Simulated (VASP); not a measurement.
Ge: single point with PBEsol

Crystal: Ge.

```
Ge
1.0
     0.00000    2.83787    2.83787
     2.83787    0.00000    2.83787
     2.83787    2.83787    0.00000
Ge
2
Direct
  0.00000 0.00000 0.00000
  0.25000 0.25000 0.25000
```

| Property | Result |
| --- | --- |
| Program | VASP 6.6.1 |
| Task | single point |
| Functional | PBEsol |
| Potentials or basis | VASP PAW PBE potentials, release 64 (Ge_d) |
| Cutoff | 500 eV |
| k mesh | 12 × 12 × 12 |
| Occupations | gaussian, width 0.01 eV |
| Spin | no spin polarisation |

```json
{
 "Pressure": "-0.5 GPa",
 "Band gap on the k mesh": "zero (filled and empty bands touch)"
}
```

Levels at points of the mesh, in eV from the Fermi level:
```csv
k point,band 12,band 13,band 14,band 15,band 16,band 17
"(0.00, 0.00, 0.00)",-0.10,0.00,0.00,0.00,2.53,2.53
"(0.50, 0.00, 0.00)",-7.59,-1.40,-1.40,0.09,3.70,3.70
"(0.50, 0.50, 0.00)",-8.87,-3.06,-3.06,0.67,0.67,9.41
```

Wall time 90 s on 1 thread of Intel Xeon 8259CL (shared host), peak memory 0.2 GiB.

Caveat: semilocal functionals underestimate gaps, and a narrow one can read as zero; the PAW data sets were made with another functional, which shifts forces and pressure a little.
